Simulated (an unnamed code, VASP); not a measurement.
Two plane-wave programs on Al

INCAR

```
SYSTEM = Al
PREC = Accurate ; ENCUT = 400
EDIFF = 1E-6 ; ISMEAR = 1
SIGMA = 0.1 ; LREAL = .FALSE.
LASPH = .TRUE. ; NELM = 120
ALGO = Normal ; ISIF = 2
LWAVE = .FALSE. ; LCHARG = .FALSE.
LDIPOL = .TRUE. ; IDIPOL = 3
DIPOL = 0.5 0.5 0.640 ; GGA = PE
NBANDS = 30 ; GGA_COMPAT = .FALSE.
NELMDL = -8
```

The input KPOINTS:

```
Automatic mesh
0
G
  12 12 1
  0 0 0
```

File POSCAR:

```
Al
1.0
    4.9908688395      0.0000000000      0.0000000000
   -2.4954344197      4.3222192020      0.0000000000
    0.0000000000      0.0000000000     27.4455443217
Al
12
Direct
    0.6666666667      0.8333333333      0.5170358436
    0.0000000000      0.5000000000      0.5135810506
    0.3333333333      0.1666666667      0.5133358473
    0.0050179251      0.8340142741      0.5979153800
    0.3289963490      0.4949820749      0.5979153800
    0.6659857259      0.1710036510      0.5979153800
    0.3337897634      0.8332267729      0.6810183207
    0.6667732271      0.5005629905      0.6810183207
   -0.0005629905      0.1662102366      0.6810183207
    0.6666666667      0.8333333333      0.7657770724
    0.0000000000      0.5000000000      0.7658716664
    0.3333333333      0.1666666667      0.7658846038
```

Input for the unnamed code:

```yaml
crystal:
  lattice:
    - [4.9908688395, 0.0, 0.0]
    - [-2.4954344197, 4.322219202, 0.0]
    - [0.0, 0.0, 27.4455443217]
  atoms:
    - { symbol: Al, position: [0.6666666667, 0.8333333333, 0.5170358436] }
    - { symbol: Al, position: [0.0, 0.5, 0.5135810506] }
    - { symbol: Al, position: [0.3333333333, 0.1666666667, 0.5133358473] }
    - { symbol: Al, position: [0.0050179251, 0.8340142741, 0.59791538] }
    - { symbol: Al, position: [0.328996349, 0.4949820749, 0.59791538] }
    - { symbol: Al, position: [0.6659857259, 0.171003651, 0.59791538] }
    - { symbol: Al, position: [0.3337897634, 0.8332267729, 0.6810183207] }
    - { symbol: Al, position: [0.6667732271, 0.5005629905, 0.6810183207] }
    - { symbol: Al, position: [-0.0005629905, 0.1662102366, 0.6810183207] }
    - { symbol: Al, position: [0.6666666667, 0.8333333333, 0.7657770724] }
    - { symbol: Al, position: [0.0, 0.5, 0.7658716664] }
    - { symbol: Al, position: [0.3333333333, 0.1666666667, 0.7658846038] }
basis:
  ecutwfc: 420
kpoints:
  mp_grid: { grid: [12, 12, 1] }
hamiltonian:
  xc: pbe
  pseudopotentials: { kind: paw, paw: { folder: soft_1 } }
scf:
  occupations: { method: methfessel_paxton, width: 0.1 }
  n_extra_bands: 14
  max_iter: 160
output:
  forces: true
  eigenvalues: true
efield:
  axis: 3
  dipole_correction: true
```

Alike in both runs: task single point; functional PBE; k mesh 12 × 12 × 1; occupations methfessel-paxton of order 1, width 0.1 eV; no spin polarisation.

|  | VASP | unnamed code |
| --- | --- | --- |
| version | VASP 6.6.1 | unnamed code |
| potentials or method | VASP PAW PBE potentials, release 64 (Al) | scalar-relativistic, plane waves, PAW |
| plane-wave cutoff (eV) | 400 | 420 |
| valence electrons in the cell | 36 | 36 |

|  | VASP | unnamed code | unnamed code less VASP |
| --- | --- | --- | --- |
| gap on the k mesh at the Fermi level (eV) | none | none | - |
| rms of the force components (eV/Å) | 0.058 | 0.058 | 0.0000 |

Atom by atom the forces differ by 0.000 eV/Å (rms over components). A gap of «none» marks a metal or a gap that the smearing closes.

Run times:

- unnamed code: 10 s of wall time on 1 NVIDIA H100 GPU, with 2 threads of an AMD EPYC 7R13 (Zen 3).

Each time is that of a single run on a host shared with other jobs, which can slow it. A time includes anything else that the run computed. The unnamed code was a development build. These times show the scale of the cost.
